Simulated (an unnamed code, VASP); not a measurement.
**Two plane-wave programs on YF5**

The input INCAR:

```
SYSTEM = YF5
PREC = Accurate
ENCUT = 520
EDIFF = 1E-6
ISMEAR = 0
SIGMA = 0.1
LREAL = .FALSE.
LASPH = .TRUE.
NELM = 150
ALGO = Normal
ISIF = 2
LWAVE = .FALSE.
LCHARG = .FALSE.
ISPIN = 2
MAGMOM = 0 1 1 1 1 1
LORBIT = 11
LMAXMIX = 4
GGA = PE
NBANDS = 36
```

KPOINTS

```
regular mesh
0
G
  6 6 4
  0 0 0
```

Contents of POSCAR:

```
YF5
1.0
    4.1597863100      0.0000000000      0.0000000000
   -2.0798931600      3.6024806200      0.0000000000
    0.0000000000      0.0000000000      5.6467051400
Y F
1 5
Direct
    0.0000000000      0.0000000000      0.5000000000
    0.6666666700      0.3333333300      0.7959949400
    0.0000000000      0.0000000000      0.0000000000
    0.6666666700      0.3333333300      0.2040050600
    0.3333333300      0.6666666700      0.2040050600
    0.3333333300      0.6666666700      0.7959949400
```

Input for the unnamed code:

```yaml
crystal:
  lattice:
    - [4.15978631, 0.0, 0.0]
    - [-2.07989316, 3.60248062, 0.0]
    - [0.0, 0.0, 5.64670514]
  atoms:
    - { symbol: "Y", position: [0.0, 0.0, 0.5] }
    - { symbol: F, position: [0.66666667, 0.33333333, 0.79599494], spin: 1.0 }
    - { symbol: F, position: [0.0, 0.0, 0.0], spin: 1.0 }
    - { symbol: F, position: [0.66666667, 0.33333333, 0.20400506], spin: 1.0 }
    - { symbol: F, position: [0.33333333, 0.66666667, 0.20400506], spin: 1.0 }
    - { symbol: F, position: [0.33333333, 0.66666667, 0.79599494], spin: 1.0 }
basis:
  ecutwfc: 420
kpoints:
  mp_grid: { grid: [6, 6, 4] }
hamiltonian:
  xc: pbe
scf:
  occupations: { method: gaussian, width: 0.1 }
  lower_state_search: "off"
output:
  forces: true
  stress: true
  eigenvalues: true
  populations: true
magnetization:
  spin_polarized: true
```

Change from the starting cell: species swapped into the BaSn5 type (P6/mmm, No. 191).

Alike in both runs: task single point; functional PBE; k mesh 6 × 6 × 4; occupations gaussian, width 0.1 eV; collinear spin.

|  | VASP | unnamed code |
| --- | --- | --- |
| version | VASP 6.6.1 | unnamed code |
| potentials or method | VASP PAW PBE potentials, release 64 (Y_sv, F) | scalar-relativistic, plane waves, PAW |
| plane-wave cutoff (eV) | 520 | 420 |
| valence electrons in the cell | 46 | 46 |

|  | VASP | unnamed code | unnamed code less VASP |
| --- | --- | --- | --- |
| gap on the k mesh at the Fermi level (eV) | none | none | - |
| pressure (GPa) | -14.1 | -13.8 | +0.31 |
| traceless stress, the component that is largest in VASP (GPa) | -14.78 | -14.74 | +0.039 |
| rms of the force components (eV/Å) | 1.331 | 1.334 | +0.0028 |
| net moment per atom (μB) | 0.33 | 0.33 | 0.000 |
| size of the moment on the site where the two differ most (μB) | 0.53 | 0.58 | +0.057 |

Site moments also hang on the region over which each program counts them. Atom by atom the forces differ by 0.003 eV/Å (rms over components). A gap of «none» marks a metal or a gap that the smearing closes. The functional is the same, so the differences come from potentials, cutoffs and numerics.

Cost of the runs:

|  | unnamed code | VASP |
| --- | --- | --- |
| wall time | 20 s | not given |
| run on | 1 thread | 1 core |
| processor | Intel Xeon at 2.5 GHz (Skylake/Cascade Lake) | AMD EPYC 7R13 (Zen 3) |
| launch command | `dft run input.yaml --threads 1 --pin off --max-ram 2560MiB --backend cpu --events-out ev --progress --plain --runs-dir out` | `mpirun -np 1 vasp_std > vasp.out` |

Each time is that of a single run on a shared host, so it is rough. A run may also have computed things that aren't shown. The unnamed code was a development build.
